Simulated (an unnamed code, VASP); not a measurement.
**One calculation of AgSbPt5, two programs**

```
Pt Sb Ag
1.0
     4.07383    0.00000    0.00000
     0.00000    4.07383    0.00000
     0.00000    0.00000    7.34996
Pt Sb Ag
5 1 1
Direct
  0.00000 0.50000 0.27938
  0.50000 0.00000 0.27938
  0.00000 0.50000 0.72062
  0.50000 0.00000 0.72062
  0.00000 0.00000 0.00000
  0.00000 0.00000 0.50000
  0.50000 0.50000 0.00000
```

Alike in both runs: task single point; functional PBE; k mesh 5 × 5 × 3; occupations gaussian, width 0.0292 eV; no spin polarisation.

```csv
,VASP,unnamed code
version,VASP 6.6.1,unnamed code
potentials or method,"VASP PAW PBE potentials, release 64 (Pt, Sb, Ag), cutoff 500 eV",PAW plane waves
valence electrons in the cell,66,124
```

```csv
,VASP,unnamed code,unnamed code less VASP
gap on the k mesh at the Fermi level (eV),none,none,-
pressure (GPa),2.6,2.9,+0.29
"traceless stress, the component that is largest in VASP (GPa)",3.27,3.28,+0.009
rms of the force components (eV/Å),0.423,0.424,+0.0014
```

Atom by atom the forces differ by 0.001 eV/Å (rms over components). A gap of «none» marks a metal or a gap that the smearing closes. VASP's potentials hold 66 valence electrons a cell and the unnamed code's 124, so a difference there can come from the potentials and not from the codes.

Neither program's run includes spin-orbit coupling.

Run times:

|  | VASP | unnamed code |
| --- | --- | --- |
| wall time | not given | 6.9 s |
| run on | 1 core | 1 thread |
| processor | AMD EPYC 7R43 (Zen 3) | Arm Neoverse V1 |
| launch command | `mpirun -np 1 vasp_std > vasp.out` | `dft run input.yaml --threads 1 --pin off --max-ram 2560MiB --backend cpu --events-out ev --progress --plain --runs-dir out` |

Each time is that of a single run on a host shared with other jobs, which can slow it. A time includes anything else that the run computed. The unnamed code was a development build. These times show the scale of the cost.
